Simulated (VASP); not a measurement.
Here is a VASP 6.6.1 calculation.

File INCAR:

```
PREC = Accurate
ENCUT = 600
EDIFF = 1E-6
ISMEAR = 0
SIGMA = 0.1
LREAL = False
LASPH = True
NELM = 120
ALGO = Normal
ISIF = 2
LWAVE = False
LCHARG = False
GGA = PS
NBANDS = 7
GGA_COMPAT = False
```

Contents of KPOINTS:

```
regular mesh
0
Gamma
  8 8 8
```

The input POSCAR:

```
Mg
1.0
   -1.5109919964      1.5109919964      1.4220273727
    1.5109919964     -1.5109919964      1.4220273727
    1.5109919964      1.5109919964     -1.4220273727
Mg
1
Direct
    0.0000000000      0.0000000000      0.0000000000
```

Potentials or basis: VASP PAW PBE potentials, release 64 (Mg).

Launch:

```console
$ cat potpaw_PBE.64/Mg/POTCAR > POTCAR
$ mpirun -np 1 vasp_std > vasp.out
```

Q: Predict the pressure.

A: 59.6 GPa.

Q: What does it give for the band gap on the k mesh?

A: Zero (bands 1 and 2 overlap by 4.70 eV).

Stress tensor (GPa, compression positive):
```
58.61  0.00  0.00
 0.00 58.61  0.00
 0.00  0.00 61.58
```

Caveat: the k points lie up to 0.38 Å⁻¹ apart, too coarse for converged energies and pressures of a metal; the PAW data sets were made with another functional, which shifts forces and pressure a little.

Run time: the PBEsol single point behind this took 8.4 s (wall time) on one MPI rank of AMD EPYC 7R13 (Zen 3). The host was shared, so the time is rough.
